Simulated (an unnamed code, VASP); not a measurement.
## Two plane-wave programs on Ni

INCAR

```
PREC     = Accurate       # precision mode
ENCUT    = 520            # plane-wave cutoff, eV
EDIFF    = 1E-6           # SCF threshold, eV
ISMEAR   = -1             # smearing method
SIGMA    = 0.05           # smearing width, eV
LREAL    = F              # projectors in reciprocal space
LASPH    = T              # aspherical terms in the spheres
NELM     = 150            # most SCF steps
ALGO     = Normal         # electronic algorithm
ISIF     = 2              # what is computed and relaxed
LWAVE    = F              # write WAVECAR
LCHARG   = T              # write CHGCAR
ISPIN    = 2              # spin polarisation
MAGMOM   = 0.463          # initial moments
LORBIT   = 11             # projections on sites
LMAXMIX  = 4              # l up to which the mixer works
GGA      = CA             # functional
LELF     = T              # ELF
LVHAR    = T            
NBANDS   = 15             # bands
```

File KPOINTS:

```
regular mesh
0
Gamma
  23 23 23
```

File POSCAR:

```
Ni
1.0
    2.2294604697      0.0000000000      0.0000000000
    0.0000000000      2.2294604697      0.0000000000
    0.0000000000      0.0000000000      2.2294604697
Ni
1
Direct
    0.0000000000      0.0000000000      0.0000000000
```

Input for the unnamed code:

```yaml
crystal:
  lattice:
    - [2.2294604697, 0.0, 0.0]
    - [0.0, 2.2294604697, 0.0]
    - [0.0, 0.0, 2.2294604697]
  atoms:
    - { symbol: Ni, position: [0.0, 0.0, 0.0], spin: 0.463 }
hamiltonian:
  xc: lda
  pseudopotentials:
    kind: paw
    paw:
      Ni: "pseudopotentials/Ni.paw"
basis:
  ecutwfc: 420
  fft_grid_basis: typed
kpoints:
  mp_grid: { grid: [23, 23, 23], shift: [0, 0, 0] }
magnetization:
  spin_polarized: true
scf:
  occupations: { method: fermi_dirac, width: 0.05 }
output:
  stress: true
```

Alike in both runs: task single point; functional LDA; k mesh 23 × 23 × 23; occupations fermi-dirac, width 0.05 eV; collinear spin.

|  | VASP | unnamed code |
| --- | --- | --- |
| version | VASP 6.6.1 | unnamed code |
| potentials or method | VASP PAW LDA potentials, release 64 (Ni), cutoff 520 eV | plane waves (420 eV) with PAW, scalar-relativistic |
| valence electrons in the cell | 10 | 18 |

```tsv
	VASP	unnamed code	unnamed code less VASP
pressure (GPa)	8.0	8.4	+0.37
net moment per atom (μB)	0.39	0.43	+0.035
size of the moment on the site where the two differ most (μB)	0.39	0.43	+0.041
```

LDA's correlation is that of Perdew and Zunger in VASP and of Perdew and Wang (1992) in the unnamed code. Site moments also hang on the region over which each program counts them. VASP's potentials hold 10 valence electrons a cell and the unnamed code's 18, so a difference there can come from the potentials and not from the codes.
